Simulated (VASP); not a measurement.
Here is a VASP 6.6.1 calculation.

The input INCAR:

```
PREC     = Accurate       # precision mode
ENCUT    = 520            # plane-wave cutoff, eV
EDIFF    = 1E-6           # SCF threshold, eV
ISMEAR   = -1             # smearing method
SIGMA    = 0.2            # smearing width, eV
LREAL    = False          # projectors in reciprocal space
LASPH    = True           # aspherical terms in the spheres
NELM     = 100            # most SCF steps
ALGO     = Normal         # electronic algorithm
ISIF     = 2              # what is computed and relaxed
LWAVE    = False          # write WAVECAR
LCHARG   = True           # write CHGCAR
LDIPOL   = True         
IDIPOL   = 3            
DIPOL    = 0.5 0.5 0.500
GGA      = PE             # functional
LELF     = True           # ELF
LVHAR    = True         
LVACPOTAV= True         
NBANDS   = 84             # bands
LUSENCCL = False
```

The input KPOINTS:

```
regular mesh
0
Gamma
  21 21 1
```

The input POSCAR:

```
Zn
1.0
    2.6700000000      0.0000000000      0.0000000000
   -1.3350000000      2.3122878281      0.0000000000
    0.0000000000      0.0000000000     42.3130000000
Zn
12
Direct
    0.6666666667      0.3333333333      0.2359322194
    0.3333333333      0.6666666667      0.1772504904
    0.6666666667      0.3333333333      0.3532956775
    0.3333333333      0.6666666667      0.2946139484
    0.6666666667      0.3333333333      0.4706591355
    0.3333333333      0.6666666667      0.4119774065
    0.6666666667      0.3333333333      0.5880225935
    0.3333333333      0.6666666667      0.5293408645
    0.6666666667      0.3333333333      0.7053860516
    0.3333333333      0.6666666667      0.6467043225
    0.6666666667      0.3333333333      0.8227495096
    0.3333333333      0.6666666667      0.7640677806
```

Potentials or basis: VASP PAW PBE potentials, release 64 (Zn).

Launch:

```sh
$ cat potpaw_PBE.64/Zn/POTCAR > POTCAR
$ mpirun -np 1 vasp_std > vasp.out
```

(1) Estimate the band gap on the k mesh.

(2) What does it give for the largest force?

Answers

(1) zero (bands 72 and 73 overlap by 4.52 eV).

(2) 0.048 eV/Å.

The PBE single point behind this (12 atoms in its input) took 16 min (wall time) on one NVIDIA H100 GPU, with one MPI rank of AMD EPYC 7R13 (Zen 3). The host and GPU were shared, so the time is rough.
